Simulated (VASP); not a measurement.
Here is a VASP 6.6.1 calculation.

File POSCAR:

```
Ag
1.0
    1.5019377757      0.8671441792      7.3459535211
   -1.5019377757      0.8671441792      7.3459535211
    0.0000000000     -1.7342883582      7.3459535211
Ag
3
Direct
    0.2222810000      0.2222810000      0.2222810000
    0.7777190000      0.7777190000      0.7777190000
    0.0000000000      0.0000000000      0.0000000000
```

File INCAR.step1:

```
  ALGO = Normal
  EDIFF = 1E-4
  ENCUT = 520
  GGA = PE
  ISMEAR = -1
  LASPH = True
  LCHARG = False
  LREAL = False
  LWAVE = True
  NBANDS = 24
  NELM = 80
  PREC = Accurate
  SIGMA = 0.05
```

The input INCAR.step2:

```
  ALGO = Normal
  EDIFF = 1E-7
  ENCUT = 520
  ISIF = 2
  ISMEAR = -1
  ISTART = 1
  LASPH = True
  LCHARG = True
  LELF = True
  LMIXTAU = True
  LREAL = False
  LVHAR = True
  LWAVE = False
  METAGGA = R2SCAN
  NBANDS = 24
  NELM = 80
  PREC = Accurate
  SIGMA = 0.05
```

File KPOINTS:

```
k-points
0
Gamma
  10 10 10
```

Potentials or basis: VASP PAW PBE potentials, release 64 (Ag).

Command:

```console
$ cat potpaw_PBE.64/Ag/POTCAR > POTCAR
$ cp INCAR.step1 INCAR
$ mpirun -np 1 vasp_std > vasp.out
$ cp INCAR.step2 INCAR
$ mpirun -np 1 vasp_std > vasp.out
```

(1) Estimate the pressure.

(2) Predict the band gap on the k mesh.

Results:

(1) -7.5 GPa.

(2) zero (an odd number of electrons rules out a gap without spin polarisation).

Caveat: the cell stands under tension; the PAW data sets were made with another functional, which shifts forces and pressure a little.

The r2SCAN single point behind this (3 atoms in its input) took 27 min of wall time on one MPI rank of Intel Xeon Platinum 8488C (Sapphire Rapids). The host was shared with other jobs, which can slow a run.
